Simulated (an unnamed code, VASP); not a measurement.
## Ge: VASP beside the unnamed code

Contents of INCAR:

```
ALGO     = Normal         # electronic algorithm
EDIFF    = 1E-7           # SCF threshold, eV
EDIFFG   = -0.04          # ionic threshold
ENCUT    = 600            # plane-wave cutoff, eV
GGA      = PE             # functional
IBRION   = 2              # ionic algorithm
ISIF     = 3              # what is computed and relaxed
ISMEAR   = 0              # smearing method
LASPH    = True           # aspherical terms in the spheres
LCHARG   = False          # write CHGCAR
LREAL    = False          # projectors in reciprocal space
LWAVE    = False          # write WAVECAR
NELM     = 80             # most SCF steps
NSW      = 90             # ionic steps
PREC     = Accurate       # precision mode
SIGMA    = 0.1            # smearing width, eV
```

Contents of KPOINTS:

```
k-points
0
Gamma
  6 4 4
```

POSCAR

```
Ge
1.0
    2.5447494100      0.0000000000      0.0000000000
    0.0000000000      4.2795485000      0.0000000000
    0.0000000000      0.0000000000      5.1890196900
Ge
3
Direct
    0.0000000000      0.0000000000      0.2558544800
    0.0000000000      0.0000000000      0.7441455200
    0.0000000000      0.5000000000      0.0000000000
```

Input for the unnamed code:

```yaml
crystal:
  lattice:
    - [2.54474941, 0.0, 0.0]
    - [0.0, 4.2795485, 0.0]
    - [0.0, 0.0, 5.18901969]
  atoms:
    - { symbol: Ge, position: [0.0, 0.0, 0.25585448] }
    - { symbol: Ge, position: [0.0, 0.0, 0.74414552] }
    - { symbol: Ge, position: [0.0, 0.5, 0.0] }
basis:
  ecutwfc: 420
kpoints:
  mp_grid: { grid: [6, 4, 4] }
hamiltonian:
  xc: pbe
scf:
  occupations: { method: gaussian, width: 0.1 }
  lower_state_search: "off"
output:
  forces: true
  stress: true
  eigenvalues: true
relax:
  adjacent_minimum: "off"
  f_tol: 0.04
  max_steps: 70
  cell: { stress_tol: 0.4 }
```

Alike in both runs: task relaxation of cell and atoms; functional PBE; k mesh 6 × 4 × 4; occupations gaussian, width 0.1 eV; no spin polarisation.

```csv
,VASP,unnamed code
version,VASP 6.6.1,unnamed code
potentials or method,"VASP PAW PBE potentials, release 64 (Ge_d)","scalar-relativistic, plane waves, PAW"
plane-wave cutoff (eV),600,420
valence electrons in the cell,42,42
```

|  | VASP | unnamed code | unnamed code less VASP |
| --- | --- | --- | --- |
| gap on the k mesh at the Fermi level, each at its own relaxed structure (eV) | none | none | - |
| relaxed volume (Å³/atom) | 22.20 | 22.22 | +0.015 |
| relaxed length of the cell vector where the two differ most in proportion (Å) | 5.829 | 5.809 | -0.0201 |

A gap of «none» marks a metal or a gap that the smearing closes.

The k mesh is coarse, so the values compare programs but aren't converged. Noted on VASP's run: the volume moved by over 15 %.

Time and hardware:

|  | VASP | unnamed code |
| --- | --- | --- |
| wall time | not given | 31 s |
| run on | 1 core | 1 thread |
| processor | Intel Xeon 6975P-C (Granite Rapids) | Arm Neoverse V2 |
| launch command | `mpirun -np 1 vasp_std > vasp.out` | `dft run input.yaml --threads 1 --pin off --max-ram 2560MiB --backend cpu --events-out ev --progress --plain --runs-dir out` |

Each run was timed once on a host shared with other jobs, which can slow it. The unnamed code's time covers its whole relaxation, of 11 steps. The unnamed code was a development build.
